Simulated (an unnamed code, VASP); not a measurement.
# CsSnI3 in VASP and in the unnamed code

Contents of POSCAR:

```
CsSnI3
1.0
    6.2057000000      0.0000000000      0.0000000000
    0.0000000000      6.2057000000      0.0000000000
    0.0000000000      0.0000000000      6.2057000000
Cs Sn I
1 1 3
Direct
    0.0000000000      0.0000000000      0.0000000000
    0.5000000000      0.5000000000      0.5000000000
    0.0000000000      0.5000000000      0.5000000000
    0.5000000000      0.0000000000      0.5000000000
    0.5000000000      0.5000000000      0.0000000000
```

INCAR.step1

```
PREC     = Accurate       # precision mode
ENCUT    = 550            # plane-wave cutoff, eV
ISMEAR   = 0              # smearing method
SIGMA    = 0.1            # smearing width, eV
LREAL    = F              # projectors in reciprocal space
LASPH    = T              # aspherical terms in the spheres
NELM     = 120            # most SCF steps
NBANDS   = 30             # bands
GGA      = PE             # functional
ALGO     = Normal         # electronic algorithm
EDIFF    = 1E-5           # SCF threshold, eV
LWAVE    = T              # write WAVECAR
LCHARG   = F              # write CHGCAR
GGA_COMPAT= F
```

INCAR.step2

```
PREC     = Accurate       # precision mode
ENCUT    = 550            # plane-wave cutoff, eV
EDIFF    = 1E-6           # SCF threshold, eV
ISMEAR   = 0              # smearing method
SIGMA    = 0.1            # smearing width, eV
LREAL    = F              # projectors in reciprocal space
LASPH    = T              # aspherical terms in the spheres
NELM     = 120            # most SCF steps
ALGO     = Normal         # electronic algorithm
ISIF     = 2              # what is computed and relaxed
LWAVE    = F              # write WAVECAR
LCHARG   = F              # write CHGCAR
METAGGA  = R2SCAN         # meta-GGA
LMIXTAU  = T            
NBANDS   = 30             # bands
ISTART   = 1            
GGA_COMPAT= F
```

Contents of KPOINTS:

```
Automatic mesh
0
Gamma
  4 4 4
```

Input for the unnamed code:

```yaml
crystal:
  lattice:
    - [6.2057, 0.0, 0.0]
    - [0.0, 6.2057, 0.0]
    - [0.0, 0.0, 6.2057]
  atoms:
    - { symbol: Cs, position: [0.0, 0.0, 0.0] }
    - { symbol: Sn, position: [0.5, 0.5, 0.5] }
    - { symbol: I, position: [0.0, 0.5, 0.5] }
    - { symbol: I, position: [0.5, 0.0, 0.5] }
    - { symbol: I, position: [0.5, 0.5, 0.0] }
basis:
  ecutwfc: 500
kpoints:
  mp_grid: { grid: [4, 4, 4] }
hamiltonian:
  xc: r2scan
scf:
  occupations: { method: gaussian, width: 0.1 }
output:
  forces: true
  stress: true
  eigenvalues: true
```

Alike in both runs: task single point; functional r2SCAN; k mesh 4 × 4 × 4; occupations gaussian, width 0.1 eV; no spin polarisation.

|  | VASP | unnamed code |
| --- | --- | --- |
| version | VASP 6.6.1 | unnamed code |
| potentials or method | VASP PAW PBE potentials, release 64 (Cs_sv, Sn_d, I) | scalar-relativistic, plane waves, PAW |
| plane-wave cutoff (eV) | 550 | 500 |
| valence electrons in the cell | 44 | 74 |

```tsv
	VASP	unnamed code	unnamed code less VASP
gap on the k mesh at the Fermi level (eV)	0.42	0.42	+0.001
least direct gap on the mesh (eV)	0.42	0.42	+0.001
pressure (GPa)	0.3	0.3	+0.01
```

VASP's potentials were made for PBE, not for r2SCAN. With one functional, cell and mesh, what is left measures potentials, basis and numerics. VASP's potentials hold 44 valence electrons a cell and the unnamed code's 74, so a difference there can come from the potentials and not from the codes.

Neither program's run includes spin-orbit coupling.

Run times:

- unnamed code: 18 s of wall time on 1 thread of an Intel Xeon Platinum 8259CL (Skylake/Cascade Lake), started by `dft run input.yaml --threads 1 --pin off --max-ram 2560MiB --backend cpu --events-out ev --progress --plain --runs-dir out`.

Each run was timed once on a host shared with other jobs, which can slow it. A time includes anything else that the run computed. The unnamed code was a development build.
